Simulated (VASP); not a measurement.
The system is LaSi3Rh.

```xyz
5
Lattice="-2.1005 2.1005 4.9521 2.1005 -2.1005 4.9521 2.1005 2.1005 -4.9521" Properties=species:S:1:pos:R:3 pbc="T T T"
La    0.0000    0.0000    0.0067
Rh    0.0000    0.0000    6.4792
Si    0.0000    0.0000    4.1194
Si    2.1005    0.0000    2.6109
Si    0.0000    2.1005    2.6109
```

* Program: VASP 6.6.1
* Task: relaxation of cell and atoms
* Functional: PBEsol
* Potentials or basis: VASP PAW PBE potentials, release 64 (La, Rh_pv, Si)
* Cutoff: 600 eV
* k mesh: 10 × 10 × 10
* Occupations: gaussian, width 0.05 eV
* Spin: no spin polarisation

At the start: pressure 0.9 GPa; volume 17.48 Å³/atom.

**Question.** Where does the relaxation end?

**Answer.** Over 10 steps the energy falls by 2.8 meV/atom and the volume is 17.60 Å³/atom (+0.7 %); space group I4mm (No. 107, to 0.1 Å) before and after.

Step by step:
```tsv
step	energy change (eV)	largest force (eV/Å)	pressure (GPa)	volume (Å³)
1	0.0000	0.2258	0.88	87.39
2	-0.0090	0.1380	-0.94	88.61
3	-0.0091	0.1376	-0.77	88.49
4	-0.0129	0.1087	0.15	87.93
5	-0.0129	0.1002	0.05	87.99
6	-0.0135	0.0603	0.00	88.01
7	-0.0136	0.0584	-0.04	88.03
8	-0.0138	0.0122	0.01	87.98
9	-0.0138	0.0131	0.02	87.97
10	-0.0138	0.0034	-0.05	88.01
```

Final structure:
```
La Rh Si
1.0
    -2.12032    2.12032    4.89385
     2.12032   -2.12032    4.89385
     2.12032    2.12032   -4.89385
La Rh Si
1 1 3
Direct
  0.00182 0.00182 0.00000
  0.65539 0.65539 0.00000
  0.41329 0.41329 0.00000
  0.26375 0.76375 0.50000
  0.76375 0.26375 0.50000
```

Caveat: the PAW data sets were made with another functional, which shifts forces and pressure a little.

The PBEsol cell relaxation behind this (5 atoms in its input) needed 26 min (wall time) on one MPI rank of Intel Xeon 6975P-C (Granite Rapids). Command: `mpirun -np 1 vasp_std > vasp.out`. The host was shared with other jobs, which can slow a run.
